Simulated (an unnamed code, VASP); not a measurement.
One calculation of Sn, two programs

Contents of INCAR:

```
SYSTEM = Sn
ALGO = Normal
EDIFF = 1E-7
ENCUT = 520
GGA = PS
ISIF = 2
ISMEAR = -1
LASPH = .True.
LCHARG = .False.
LREAL = .False.
LWAVE = .False.
NBANDS = 13
NELM = 60
PREC = Accurate
SIGMA = 0.05
```

The input KPOINTS:

```
k-points
0
Gamma
  16 16 16
  0 0 0
```

POSCAR

```
Sn
1.0
   -2.0558923339      2.0558923339      1.6826146010
    2.0558923339     -2.0558923339      1.6826146010
    2.0558923339      2.0558923339     -1.6826146010
Sn
1
Direct
    0.0000000000      0.0000000000      0.0000000000
```

Input for the unnamed code:

```yaml
crystal:
  lattice:
    - [-2.0558923339, 2.0558923339, 1.682614601]
    - [2.0558923339, -2.0558923339, 1.682614601]
    - [2.0558923339, 2.0558923339, -1.682614601]
  atoms:
    - { symbol: Sn, position: [0.0, 0.0, 0.0] }
kpoints:
  mp_grid: { grid: [16, 16, 16] }
scf:
  occupations: { method: fermi_dirac, width: 0.05 }
hamiltonian:
  xc: pbesol
  pseudopotentials: { kind: all_electron, lapw: { basis_error: 0.001 } }
output:
  forces: true
  stress: true
  eigenvalues: true
```

Change from the starting cell: functional pbesol, volume scaled by 1.04.

Alike in both runs: task single point; functional PBEsol; k mesh 16 × 16 × 16; occupations fermi-dirac, width 0.05 eV; no spin polarisation.

|  | VASP | unnamed code |
| --- | --- | --- |
| version | VASP 6.6.1 | unnamed code |
| potentials or method | VASP PAW PBE potentials, release 64 (Sn_d), cutoff 520 eV | all-electron LAPW, scalar-relativistic |

```csv
,VASP,unnamed code,unnamed code less VASP
pressure (GPa),-3.6,-3.5,+0.07
"traceless stress, the component that is largest in VASP (GPa)",0.24,0.24,+0.001
```

VASP's potentials were made for PBE, not for PBEsol. The unnamed code ran all-electron here, and VASP with PAW potentials.

Run times:

|  | unnamed code | VASP |
| --- | --- | --- |
| wall time | 13 s | not given |
| run on | 1 thread | 1 core |
| processor | not recorded | Intel Xeon Platinum 8488C (Sapphire Rapids) |
| launch command | `dft run input.yaml --threads 1 --pin off --max-ram 2048MiB --backend cpu --events-out ev --progress --plain --runs-dir out` | `mpirun -np 1 vasp_std > vasp.out` |

Each run was timed once on a host shared with other jobs, which can slow it. A time includes anything else that the run computed. The unnamed code was a development build.
